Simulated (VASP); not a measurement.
Input of a VASP 6.6.1 run:

Contents of POSCAR:

```
Si
1.0
    2.7154700000     -2.7154700000      0.0000000000
    2.7154700000      0.0000000000     -2.7154700000
    5.8833373020      5.2047413490      5.2047413490
Si
6
Direct
    0.6215486100      0.6215486100      0.5416333333
    0.9826486100     -0.0173513900      0.2083000000
    0.2604486100      0.2604486100      0.8749666667
    0.6007236100      0.6007236100      0.7916333333
    0.9618236100      0.9618236100      0.4583000000
    0.3229236100      0.3229236100      0.1249666667
```

The input INCAR.step1:

```
PREC = Accurate
ENCUT = 520
ISMEAR = 0
SIGMA = 0.05
LREAL = False
LASPH = True
NELM = 100
NBANDS = 21
GGA = PE
ALGO = Normal
EDIFF = 1E-4
LWAVE = True
LCHARG = False
```

INCAR.step2

```
PREC = Accurate
ENCUT = 520
EDIFF = 1E-6
ISMEAR = 0
SIGMA = 0.05
LREAL = False
LASPH = True
NELM = 100
ALGO = Normal
ISIF = 2
LWAVE = False
LCHARG = True
METAGGA = R2SCAN
LMIXTAU = True
LELF = True
LVHAR = True
NBANDS = 21
ISTART = 1
```

KPOINTS

```
Automatic mesh
0
Gamma
  8 8 3
```

Potentials or basis: VASP PAW PBE potentials, release 64 (Si).

Run with:

```console
$ cat potpaw_PBE.64/Si/POTCAR > POTCAR
$ cp INCAR.step1 INCAR
$ mpirun -np 1 vasp_std > vasp.out
$ cp INCAR.step2 INCAR
$ mpirun -np 1 vasp_std > vasp.out
```

(1) Estimate the band gap on the k mesh.

(2) Predict the pressure.

(3) Estimate the largest force.

## Answers

(1) 0.27 eV (least direct gap 1.45 eV).

(2) 0.1 GPa.

(3) 0.729 eV/Å.

Caveat: the cell differs from its parent crystal (the part above a cut slid along it); the stress differs along the axes, from -3 to 2 GPa; the PAW data sets were made with another functional, which shifts forces and pressure a little.

Run time: the r2SCAN single point behind this (6 atoms in its input) took 7.8 min of wall time on one MPI rank of virtual AMD Turin. The host was shared with other jobs, which can slow a run.
